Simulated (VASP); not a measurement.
# BAs in VASP: single point with PBEsol

Aim: the single point of BAs with PBEsol.

Program: VASP 6.6.1. These are calculated values, not measurements. Logs are shortened: lines on timing, memory, paths and dates and some standing lists are left out, and cuts for length are marked.

## (1) The cell of the first run

The cell holds a slab with vacuum, 2 atoms: a = 3.411 Å, b = 3.411 Å, c = 21.840 Å, α = 90.00°, β = 90.00°, γ = 120.00°.

## (2) Single point, PBEsol

The input, INCAR:

```
PREC = Accurate
ENCUT = 420
EDIFF = 1E-6
ISMEAR = 0
SIGMA = 0.04
LREAL = False
LASPH = True
NELM = 120
ALGO = Normal
ISIF = 2
LWAVE = False
LCHARG = True
LDIPOL = True
IDIPOL = 3
DIPOL = 0.5 0.5 0.661
GGA = PS
LELF = True
LVHAR = True
LVACPOTAV = True
NBANDS = 11
GGA_COMPAT = False
NELMDL = -8
```

The input, KPOINTS:

```
Automatic mesh
0
Gamma
  12 12 1
```

The input, POSCAR:

```
BAs
1.0
    3.4109883559      0.0000000000      0.0000000000
   -1.7054941779      2.9540025682      0.0000000000
    0.0000000000      0.0000000000     21.8400000000
B As
1 1
Direct
    0.3333333333      0.6666666667      0.6624668222
    0.0000000000      0.0000000000      0.6601753292
```

Potentials or basis: VASP PAW PBE potentials, release 64 (B, As).

Started as:

```
cat potpaw_PBE.64/B/POTCAR potpaw_PBE.64/As/POTCAR > POTCAR
mpirun -np 1 vasp_std > vasp.out
```

OUTCAR:

```text
PREC = Accurate
   ENCUT = 420
   EDIFF = 1E-6
   ISMEAR = 0
   LREAL = False
   LASPH = True
   NELM = 120
   ISIF = 2
   GGA = PS
   NELMDL = -8

 ion  position               nearest neighbor table
   1  0.333  0.667  0.662-   2 1.97   2 1.97   2 1.97
   2  0.000  0.000  0.660-   1 1.97   1 1.97   1 1.97

  LATTYP: Found a hexagonal cell.
 ALAT       =     3.4109883559
 C/A-ratio  =     6.4028362812

  Lattice vectors:

 A1 = (   3.4109883559,   0.0000000000,   0.0000000000)
 A2 = (  -1.7054941779,   2.9540025682,   0.0000000000)
 A3 = (   0.0000000000,   0.0000000000,  21.8400000000)

Analysis of symmetry for initial positions (statically):
=====================================================================
 Subroutine PRICEL returns:
 Original cell was already a primitive cell.

 Routine SETGRP: Setting up the symmetry group for a
 hexagonal supercell.

 Subroutine GETGRP returns: Found  6 space group operations
 (whereof  6 operations were pure point group operations)
 out of a pool of 24 trial point group operations.

The static configuration has the point symmetry C_3v.

Analysis of symmetry for dynamics (positions and initial velocities):
=====================================================================
 Subroutine PRICEL returns:
 Original cell was already a primitive cell.

 Routine SETGRP: Setting up the symmetry group for a
 hexagonal supercell.

 Subroutine GETGRP returns: Found  6 space group operations
 (whereof  6 operations were pure point group operations)
 out of a pool of 24 trial point group operations.

The dynamic configuration has the point symmetry C_3v.

 Subroutine INISYM returns: Found  6 space group operations
 (whereof  6 operations are pure point group operations),
 and found     1 'primitive' translations

----------------------------------------------------------------------------------------

                                     Primitive cell

  volume of cell :     220.0613

  direct lattice vectors                    reciprocal lattice vectors
     3.410988356  0.000000000  0.000000000     0.293170159  0.169261870  0.000000000
    -1.705494178  2.954002568  0.000000000     0.000000000  0.338523741  0.000000000
     0.000000000  0.000000000 21.840000000     0.000000000  0.000000000  0.045787546

  length of vectors
     3.410988356  3.410988356 21.840000000     0.338523741  0.338523741  0.045787546

  position of ions in fractional coordinates (direct lattice)
     0.333333333  0.666666667  0.662466822
     0.000000000  0.000000000  0.660175329

  ion indices of the primitive-cell ions
   primitive index   ion index
                 1           1
                 2           2

----------------------------------------------------------------------------------------

 KPOINTS: Automatic mesh

Automatic generation of k-mesh.
 Grid dimensions read from file:
 generate k-points for:   12   12    1

 Generating k-lattice:

  Cartesian coordinates                     Fractional coordinates (reciprocal lattice)
     0.024430847  0.014105156  0.000000000     0.083333333  0.000000000  0.000000000
     0.000000000  0.028210312  0.000000000     0.000000000  0.083333333  0.000000000
     0.000000000  0.000000000  0.045787546     0.000000000  0.000000000  1.000000000

  Length of vectors
     0.028210312  0.028210312  0.045787546

  Shift w.r.t. Gamma in fractional coordinates (k-lattice)
     0.000000000  0.000000000  0.000000000

 Subroutine IBZKPT returns following result:
 ===========================================

 Found     19 irreducible k-points:

 Following reciprocal coordinates:
            Coordinates               Weight
  0.000000  0.000000  0.000000      1.000000
  0.083333 -0.000000  0.000000      6.000000
  0.166667  0.000000  0.000000      6.000000
  0.250000  0.000000  0.000000      6.000000
  0.333333  0.000000  0.000000      6.000000
  0.416667  0.000000  0.000000      6.000000
[... 11 lines left out ...]
  0.333333  0.250000  0.000000     12.000000
  0.333333  0.333333  0.000000      2.000000
   k-points           NKPTS =     19   k-points in BZ     NKDIM =     19   number of bands    NBANDS=     11
   number of dos      NEDOS =    301   number of ions     NIONS =      2
   total plane-waves  NPLWV =  86400
   dimension x,y,z NGX =    24 NGY =   24 NGZ =  150
   dimension x,y,z NGXF=    48 NGYF=   48 NGZF=  300
   ions per type =               1   1
   NGX,Y,Z   is equivalent  to a cutoff of  11.70, 11.70, 11.42 a.u.
   NGXF,Y,Z  is equivalent  to a cutoff of  23.39, 23.39, 22.84 a.u.
 SYSTEM =  unknown system
   PREC   = accura    normal or accurate (medium, high low for compatibility)
   ISTART =      0    job   : 0-new  1-cont  2-samecut
   ICHARG =      2    charge: 1-file 2-atom 10-const
   ISPIN  =      1    spin polarized calculation?
   LNONCOLLINEAR =      F non collinear calculations
   LSORBIT =      F    spin-orbit coupling
   LASPH  =      T    aspherical Exc in radial PAW
   ENCUT  =  420.0 eV  30.87 Ry    5.56 a.u.   5.70  5.70 36.50*2*pi/ulx,y,z
   NELM   =    120;   NELMIN=  2; NELMDL= -8     # of ELM steps
   EDIFF  = 0.1E-05   stopping-criterion for ELM
   LREAL  =      F    real-space projection
   EDIFFG = 0.1E-04   stopping-criterion for IOM
   NSW    =      0    number of steps for IOM
   IBRION =     -1    ionic relax: 0-MD 1-quasi-New 2-CG
   NFREE  =      0    steps in history (QN), initial steepest desc. (CG)
   ISIF   =      2    stress and relaxation
   ISYM   =      2    0-nonsym 1-usesym 2-fastsym
   POTIM  = 0.5000    time-step for ionic-motion
   TEBEG  =    0.0;   TEEND  =   0.0 temperature during run
   PSTRESS=    0.0 pullay stress
   NELECT =       8.0000    total number of electrons
   NUPDOWN=      -1.0000    fix difference up-down
   EMIN   =  10.00;   EMAX   =-10.00  energy-range for DOS
   EFERMI =   0.00;   METHOD = LEGACY
   ISMEAR =     0;   SIGMA  =   0.04  broadening in eV -4-tet -1-fermi 0-gaus
   EFERMI_NEDOS =   21; number of points for ismear=-14 and -15
   IALGO  =     38    algorithm
   IMIX   =      4    mixing-type and parameters
     AMIX     =   0.40;   BMIX     =  1.00
     AMIX_MAG =   1.60;   BMIX_MAG =  1.00
  volume/ion in A,a.u.               =     110.03       742.52
  Fermi-wavevector in a.u.,A,eV,Ry     =   0.542322  1.024839  4.001647  0.294113
  Thomas-Fermi vector in A             =   1.570299
   LORBIT       =      0    0 simple, 1 ext, 2 COOP (PROOUT), +10 PAW based schemes
   GGA     = PS    functional components
   LHFCALC =     F    Hartree Fock is set to
   AEXX    =    0.0000 exact exchange contribution
   IVDW    =     0    specifies the selected vdW correction
   LEPSILON=     F    determine dielectric tensor
   LRPA    =     F    only Hartree local field effects (RPA)
 non-spin polarized calculation
 Gauss-broadening in eV      SIGMA  =   0.04
  energy-cutoff  :      420.00
  volume of cell :      220.06
 maximum number of plane-waves:      4326
 NGX is ok and might be reduce to    24
   NGX = 11   NGY = 11   NGZ = 73

 dipolmoment           0.000000      0.000000     -0.000001 electrons x Angstroem

 number of electron       7.9999999 magnetization

 dipolmoment           0.000000      0.000000      0.002122 electrons x Angstroem

 Free energy of the ion-electron system (eV)
  ---------------------------------------------------
  ext. energy  EPLUGINS =         0.00000000
  ---------------------------------------------------
  free energy    TOTEN  =       -11.23366820 eV

  energy without entropy =      -11.23366820  energy(sigma->0) =      -11.23366820

 E-fermi :  -3.4771     XC(G=0):  -1.9612

 val. band max:       -3.6904197380   @ k =   0.3333   0.3333   0.0000
 cond. band min:      -2.9206990529   @ k =   0.3333   0.3333   0.0000
 fundamental gap:      0.7697206851
 Fermi energy:        -3.4770683473

 k-point     1 :       0.0000    0.0000    0.0000
  band No.  band energies     occupation
      1     -17.3766      2.00000
      2      -7.5249      2.00000
      3      -5.2066      2.00000
      4      -5.2066      2.00000
      5      -0.1938      0.00000
      6       0.1301      0.00000
      7       1.0223      0.00000
      8       1.0223      0.00000
      9       1.1418      0.00000
     10       1.4481      0.00000
     11       2.2462      0.00000

 k-point     2 :       0.0833   -0.0000    0.0000
  band No.  band energies     occupation
      1     -17.2824      2.00000
      2      -7.4182      2.00000
      3      -5.8442      2.00000
      4      -5.4127      2.00000
      5       0.0109      0.00000
      6       0.2458      0.00000
      7       1.2445      0.00000
      8       1.2577      0.00000
      9       1.4346      0.00000
     10       1.5688      0.00000
     11       2.3555      0.00000

 k-point     3 :       0.1667    0.0000    0.0000
  band No.  band energies     occupation
      1     -17.0033      2.00000
      2      -7.2160      2.00000
      3      -7.0996      2.00000
      4      -5.8906      2.00000
      5      -0.1866      0.00000
      6       0.5653      0.00000
      7       1.5885      0.00000
      8       1.9165      0.00000
      9       2.2479      0.00000
     10       2.3897      0.00000
     11       2.5247      0.00000

 k-point     4 :       0.2500    0.0000    0.0000
  band No.  band energies     occupation
      1     -16.5525      2.00000
      2      -8.7402      2.00000
      3      -6.5843      2.00000
      4      -6.4160      2.00000
      5      -0.6229      0.00000
      6       0.8570      0.00000
      7       1.2200      0.00000
      8       2.2155      0.00000
      9       2.5213      0.00000
     10       3.3218      0.00000
     11       3.5156      0.00000

 k-point     5 :       0.3333    0.0000    0.0000
  band No.  band energies     occupation
      1     -15.9668      2.00000
      2     -10.1688      2.00000
      3      -6.8516      2.00000
      4      -5.8981      2.00000
      5      -1.0048      0.00000
      6      -0.4427      0.00000
      7       1.9515      0.00000
      8       3.0097      0.00000
      9       3.3548      0.00000
     10       4.1194      0.00000
     11       4.3545      0.00000
[... 141 lines left out ...]
 k-point    16 :       0.4167    0.1667    0.0000
  band No.  band energies     occupation
      1     -14.8516      2.00000
      2     -11.6329      2.00000
      3      -8.5022      2.00000
      4      -4.3785      2.00000
      5      -2.3843      0.00000
      6       0.6021      0.00000
      7       3.5889      0.00000
      8       4.0562      0.00000
      9       4.7725      0.00000
     10       5.7217      0.00000
     11       6.0119      0.00000

 k-point    17 :       0.2500    0.2500    0.0000
  band No.  band energies     occupation
      1     -15.1718      2.00000
      2     -10.9200      2.00000
      3      -8.7969      2.00000
      4      -4.8788      2.00000
      5      -1.6516      0.00000
      6       1.8662      0.00000
      7       3.0891      0.00000
      8       3.3075      0.00000
      9       3.6001      0.00000
     10       4.6031      0.00000
     11       4.6733      0.00000

 k-point    18 :       0.3333    0.2500    0.0000
  band No.  band energies     occupation
      1     -14.7371      2.00000
      2     -11.4308      2.00000
      3      -9.2332      2.00000
      4      -4.1600      2.00000
      5      -2.4721      0.00000
      6       2.1101      0.00000
      7       2.9446      0.00000
      8       4.0481      0.00000
      9       4.7722      0.00000
     10       5.6503      0.00000
     11       5.8569      0.00000

 k-point    19 :       0.3333    0.3333    0.0000
  band No.  band energies     occupation
      1     -14.5646      2.00000
      2     -11.4858      2.00000
      3      -9.5932      2.00000
      4      -3.6904      2.00000
      5      -2.9207      0.00000
      6       2.6516      0.00000
      7       2.8097      0.00000
      8       4.6624      0.00000
      9       5.3289      0.00000
     10       5.8143      0.00000
     11       6.1065      0.00000

------------------------ aborting loop because EDIFF is reached ----------------------------------------

  FORCE on cell =-STRESS in cart. coord.  units (eV):
  Direction    XX          YY          ZZ          XY          YZ          ZX
  --------------------------------------------------------------------------------------
  -------------------------------------------------------------------------------------
  Total       -1.1879152     -1.1879152     -0.0099104     -0.0000000      0.0000000      0.0000000
  in kB       -8.6487285     -8.6487285     -0.0721539     -0.0000000      0.0000000      0.0000000
  external PRESSURE =      -5.7898703 kB  Pullay stress =       0.0000000 kB

 VOLUME and BASIS-vectors are now :
 -----------------------------------------------------------------------------
  energy-cutoff  :      420.00
  volume of cell :      220.06
      direct lattice vectors                 reciprocal lattice vectors
     3.410988356  0.000000000  0.000000000     0.293170159  0.169261870  0.000000000
    -1.705494178  2.954002568  0.000000000     0.000000000  0.338523741  0.000000000
     0.000000000  0.000000000 21.840000000     0.000000000  0.000000000  0.045787546

 POSITION                                       TOTAL-FORCE (eV/Angst)
 -----------------------------------------------------------------------------------
     -0.00000      1.96934     14.46828         0.000000     -0.000000     -0.072434
      0.00000      0.00000     14.41823        -0.000000      0.000000      0.072434
 -----------------------------------------------------------------------------------
    total drift:                               -0.000001      0.000000     -0.000056

  FREE ENERGIE OF THE ION-ELECTRON SYSTEM (eV)
  ---------------------------------------------------
  free  energy   TOTEN  =       -11.2336681969 eV

  energy  without entropy=      -11.2336681969  energy(sigma->0) =      -11.23366820

 vacuum level on the upper side and lower side of the slab         1.351         1.313
```

It took 100 s on 1 thread of Intel Xeon (Emerald Rapids), shared host; peak memory 0.27 GiB.

Results:

| Item | Value |
| --- | --- |
| Free energy | -11.2337 eV |
| Largest force | 0.072 eV/Å |
| Band gap on the k mesh | 0.77 eV |

Forces in eV/Å, atoms in the order of the input:
```
B    0.000  0.000 -0.072
As   0.000  0.000  0.072
```

Caveat: semilocal functionals underestimate gaps, and a narrow one can read as zero; the PAW data sets were made with another functional, which shifts forces and pressure a little.
